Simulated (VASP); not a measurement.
A run of VASP 6.6.1 is set up as follows.

Contents of INCAR:

```
ALGO = Normal ; DIPOL = 0.5 0.5 0.500
EDIFF = 1E-6 ; ENCUT = 420
GGA = PE ; GGA_COMPAT = F
IDIPOL = 3 ; ISIF = 2
ISMEAR = 0 ; IVDW = 12
LASPH = T ; LCHARG = F
LDIPOL = T ; LREAL = F
LWAVE = F ; NBANDS = 25
NELM = 120 ; NELMDL = -8
PREC = Accurate ; SIGMA = 0.1
```

KPOINTS

```
k-points
0
Gamma
  6 6 1
```

File POSCAR:

```
BW
1.0
    4.3804791400      0.0000000000      0.0000000000
   -2.1902395700      3.7936060700      0.0000000000
    0.0000000000      0.0000000000     18.0000000000
B W
2 2
Direct
    0.0000000000      0.0000000000      0.3950000000
    0.0000000000      0.0000000000      0.6050000000
    0.3333333300      0.6666666700      0.3950000000
    0.3333333300      0.6666666700      0.6050000000
```

Potentials or basis: VASP PAW PBE potentials, release 64 (B, W_sv).

Launch:

```bash
$ cat potpaw_PBE.64/B/POTCAR potpaw_PBE.64/W_sv/POTCAR > POTCAR
$ mpirun -np 1 vasp_std > vasp.out
```

Q: What does it give for the dispersion energy per atom?

A: -0.169 eV.

Q: Estimate the band gap on the k mesh.

A: Zero (bands 17 and 18 overlap by 0.18 eV).

Forces on the atoms (eV/Å):
```
B    0.000  0.000 -0.122
B    0.000  0.000  0.122
W    0.000  0.000  1.879
W    0.000  0.000 -1.879
```

Caveat: spin-orbit coupling is left out, which moves the levels of the heavy elements.

Timing: the PBE+D3(BJ) single point behind this (4 atoms in its input) took 99 s of wall time on one MPI rank of Intel Xeon 8481C. The host was shared, so the time is rough.
